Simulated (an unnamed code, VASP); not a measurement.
# One calculation of Bi2Se3, two programs

```
Bi Se
1.0
     2.07118    1.19580    9.75432
    -2.07118    1.19580    9.75432
     0.00000   -2.39160    9.75432
Bi Se
2 3
Direct
  0.39934 0.39934 0.39934
  0.60066 0.60066 0.60066
  0.21412 0.21412 0.21412
  0.78588 0.78588 0.78588
  0.00000 0.00000 0.00000
```

Alike in both runs: task single point; functional HSE06; k mesh 4 × 4 × 4; no spin polarisation.

|  | VASP | unnamed code |
| --- | --- | --- |
| version | VASP 6.6.1 | unnamed code |
| potentials or method | VASP PAW PBE potentials, release 64 (Bi_d, Se) | plane waves, PAW |
| plane-wave cutoff (eV) | 520 | 420 |
| occupations | gaussian, width 0.01 eV | fixed |
| valence electrons in the cell | 48 | 78 |

The unnamed code gave:

| Item | Value |
| --- | --- |
| gap on the k mesh at the Fermi level (eV) | 0.79 |
| pressure (GPa) | 0.1 |
| traceless stress, the component that is largest in VASP (GPa) | -0.07 |
| rms of the force components (eV/Å) | 0.079 |

Question: What did VASP give for the same quantities?

Answer: gap on the k mesh at the Fermi level (eV): 0.80; pressure (GPa): 0.0; traceless stress, the component that is largest in VASP (GPa): -0.04; rms of the force components (eV/Å): 0.082.

Atom by atom the forces differ by 0.003 eV/Å (rms over components). VASP's potentials hold 48 valence electrons a cell and the unnamed code's 78, so a difference there can come from the potentials and not from the codes. The unnamed code's warnings: stress exchange threshold loose, stress scf threshold loose.

The k mesh is coarse, so the values compare programs but aren't converged. Spin-orbit coupling is off throughout.

Cost of the runs:

|  | VASP | unnamed code |
| --- | --- | --- |
| wall time | not given | 155 s |
| run on | 4 cores (one MPI rank each) | 4 threads |
| processor | Intel Xeon Platinum 8259CL (Skylake/Cascade Lake) | Arm Neoverse V1 |
| launch command | `mpirun -np 4 vasp_std > vasp.out` | `dft run input.yaml --threads 4 --pin off --max-ram 5529MiB --backend cpu --events-out ev --progress --plain --runs-dir out` |

Each time is that of a single run on a host shared with other jobs, which can slow it. A run may also have computed things that aren't shown. The unnamed code was a development build.
